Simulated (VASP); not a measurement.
Here is a VASP 6.6.1 calculation.

The input INCAR:

```
SYSTEM = Zr4AlCl
ALGO = Normal
EDIFF = 1E-6
EDIFFG = -0.04
ENCUT = 600
GGA = PE
IBRION = 2
ISIF = 3
ISMEAR = 0
LASPH = .True.
LCHARG = .False.
LREAL = .False.
LWAVE = .False.
NELM = 60
NSW = 90
PREC = Accurate
SIGMA = 0.1
```

Contents of KPOINTS:

```
k-points
0
Gamma
  4 4 4
  0 0 0
```

POSCAR

```
Zr4AlCl
1.0
    0.0000000000      4.1972948100      4.1972948100
    4.1972948100      0.0000000000      4.1972948100
    4.1972948100      4.1972948100      0.0000000000
Zr Al Cl
4 1 1
Direct
    0.8746955700      0.3751014800      0.3751014800
    0.3751014800      0.3751014800      0.3751014800
    0.3751014800      0.8746955700      0.3751014800
    0.3751014800      0.3751014800      0.8746955700
    0.7500000000      0.7500000000      0.7500000000
    0.0000000000      0.0000000000      0.0000000000
```

Potentials or basis: VASP PAW PBE potentials, release 64 (Zr_sv, Al, Cl).

The run is started by

```sh
$ cat potpaw_PBE.64/Zr_sv/POTCAR potpaw_PBE.64/Al/POTCAR potpaw_PBE.64/Cl/POTCAR > POTCAR
$ mpirun -np 1 vasp_std > vasp.out
```

**Question.** What does it give for the space group after relaxing (to 0.1 Å)?

**Answer.** F-43m (No. 216).

**Question.** Estimate the relaxed cell.

**Answer.** a = 5.773 Å, b = 5.773 Å, c = 5.773 Å, α = 60.00°, β = 60.00°, γ = 60.00°.

**Question.** Estimate the band gap on the k mesh.

**Answer.** Zero (bands 29 and 30 overlap by 1.28 eV).

The path:
```
step  energy change (eV)  largest force (eV/Å)  pressure (GPa)  volume (Å³)
   1              0.0000                0.9984           -4.47       147.89
   2             -0.2629                0.1050            1.39       133.65
   3             -0.2734                0.1226            0.26       135.77
   4             -0.2733                0.0987            0.38       135.53
   5             -0.2748                0.0498            0.12       136.18
   6             -0.2749                0.0275            0.16       136.08
```

The PBE cell relaxation behind this (6 atoms in its input) took 3.8 min of wall time on one MPI rank of Intel Xeon Platinum 8259CL (Skylake/Cascade Lake). The host was shared, so the time is rough.
